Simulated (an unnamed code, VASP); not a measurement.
## MgO: VASP beside the unnamed code

```
Mg O
1.0
     0.52045    2.42455    2.42455
     2.42455    0.52045    2.42455
     2.42455    2.42455    0.52045
Mg O
1 1
Cartesian
  0.0000 0.0000 0.0000
  2.6848 2.6848 2.6848
```

Alike in both runs: task single point; functional r2SCAN; k mesh 10 × 10 × 10; occupations gaussian, width 0.05 eV; no spin polarisation.

|  | VASP | unnamed code |
| --- | --- | --- |
| version | VASP 6.6.1 | unnamed code |
| potentials or method | VASP PAW PBE potentials, release 64 (Mg_sv, O) | scalar-relativistic, plane waves, PAW |
| plane-wave cutoff (eV) | 920 | 500 |
| valence electrons in the cell | 16 | 16 |

|  | VASP | unnamed code | unnamed code less VASP |
| --- | --- | --- | --- |
| gap on the k mesh at the Fermi level (eV) | 0.98 | 0.97 | -0.014 |
| least direct gap on the mesh (eV) | 0.98 | 0.97 | -0.014 |
| pressure (GPa) | -2.1 | -2.5 | -0.37 |
| traceless stress, the component that is largest in VASP (GPa) | -47.93 | -47.91 | +0.014 |

VASP's potentials were made for PBE, not for r2SCAN.

Run times:

- unnamed code: 8.7 s of wall time on 1 thread of an Intel Xeon at 2.5 GHz (Skylake/Cascade Lake), started by `dft run input.yaml --threads 1 --pin off --max-ram 2560MiB --backend cpu --events-out ev --progress --plain --runs-dir out`.

Each run was timed once on a host shared with other jobs, which can slow it. A time includes anything else that the run computed. The unnamed code was a development build.
